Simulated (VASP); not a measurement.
The system is RbReO3.

```
CELL_PARAMETERS angstrom
3.98406 0.00000 0.00000
0.00000 3.98406 0.00000
0.00000 0.00000 3.98406
ATOMIC_POSITIONS crystal
Rb 0.00000 0.00000 0.00000
Re 0.50000 0.50000 0.50000
O 0.50000 0.50000 0.00000
O 0.50000 0.00000 0.50000
O 0.00000 0.50000 0.50000
```

Base run:

| Property | Result |
| --- | --- |
| Program | VASP 6.6.1 |
| Functional | LDA |
| Potentials or basis | VASP PAW LDA potentials, release 64 (Rb_sv, Re_sv_GW, O) |
| Cutoff | 700 eV |
| k mesh | 5 × 5 × 5 |
| Occupations | gaussian, width 0.15 eV |
| Spin | no spin polarisation |

Its results: band gap on the k mesh zero (bands 21 and 22 overlap by 3.77 eV); pressure -14.3 GPa.

Problem. The run is repeated on the same cell with these changes: k mesh from 5 × 5 × 5 to 3 × 3 × 3. What comes out?

Solution. Band gap on the k mesh zero (bands 21 and 22 overlap by 3.29 eV); pressure -12.2 GPa.

Caveats: some runs use coarse meshes; spin-orbit coupling is left out, which moves the levels of the heavy elements; the cell stands under tension (at least some runs).

Run times: of two timed runs behind this (LDA single point; inputs of 5 atoms), the shorter took 20 s of wall time and the longer 41 s, on one MPI rank of AMD EPYC 7R43 (Zen 3) or Intel Xeon Platinum 8259CL (Skylake/Cascade Lake). Launch command: `mpirun -np 1 vasp_std > vasp.out`. The hosts were shared with other jobs.
